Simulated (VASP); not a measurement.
Runs of VASP 6.6.1 on MoS2. The structure is that of space group R3m (No. 160), or close to it. The cells are those of the table. 

```tsv
task	cell	gap on the mesh (eV)	pressure (GPa)	largest force (eV/Å)
single point	a = 6.507 Å, angles 28.1°, 3 atoms	1.00	0.8	0.39
electric field gradients	a = 6.214 Å, angles 29.5°, 3 atoms	0.32	10.0	2.03
single point	a = 6.214 Å, angles 29.5°, 3 atoms	0.32	10.0	2.03
single point	a = 6.331 Å, angles 28.9°, 3 atoms	0.61	(a)	1.34
```

Alike in all rows: level PBEsol; potentials or basis VASP PAW PBE potentials, release 64 (Mo_sv, S); no spin polarisation; k mesh 13 × 13 × 13; cutoff (eV) 520; smearing fermi-dirac 0.05 eV.

Fill in the values left out.

(a) 6.0.

Caveats: the PAW data sets were made with another functional, which shifts forces and pressure a little; the stress differs along the axes, from 5 to 19 GPa (at least some runs); the stress differs along the axes, from 3 to 12 GPa (at least some runs).

A k mesh can miss the band edges, and the runs leave out spin-orbit coupling on Mo.

Time and hardware: 4 timed runs behind this (inputs of 3 atoms) took 6.8 to 9 min of wall time each, on one MPI rank of AMD EPYC 9R45 (Zen 5). Launch command: `mpirun -np 1 vasp_std > vasp.out`. The hosts were shared with other jobs.
